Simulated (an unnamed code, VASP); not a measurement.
## One calculation of N, two programs

```
N
1.0
     2.55495    0.00000    0.00000
    -1.27747    2.21265    0.00000
     0.00000    0.00000    2.43618
N
2
Direct
  0.66667 0.33333 0.25000
  0.33333 0.66667 0.75000
```

Alike in both runs: task single point; functional PBE; k mesh 12 × 12 × 10; occupations fermi-dirac, width 0.02 eV; no spin polarisation.

|  | VASP | unnamed code |
| --- | --- | --- |
| version | VASP 6.6.1 | unnamed code |
| potentials or method | VASP PAW PBE potentials, release 64 (N) | plane waves, PAW |
| plane-wave cutoff (eV) | 600 | 420 |
| valence electrons in the cell | 10 | 10 |

```csv
,VASP,unnamed code,unnamed code less VASP
pressure (GPa),4.8,5.4,+0.58
"traceless stress, the component that is largest in VASP (GPa)",-0.29,-0.40,-0.103
```

Cost of the runs:

|  | VASP | unnamed code |
| --- | --- | --- |
| wall time | not given | 1.7 s |
| run on | 1 core | 1 thread |
| processor | Intel Xeon 8259CL | Arm Neoverse V1 |
| launch command | `mpirun -np 1 vasp_std > vasp.out` | `dft run input.yaml --threads 1 --pin off --max-ram 2304MiB --backend cpu --events-out ev --progress --plain --runs-dir out` |

Each run was timed once on a host shared with other jobs, which can slow it. A time includes anything else that the run computed. The unnamed code was a development build.
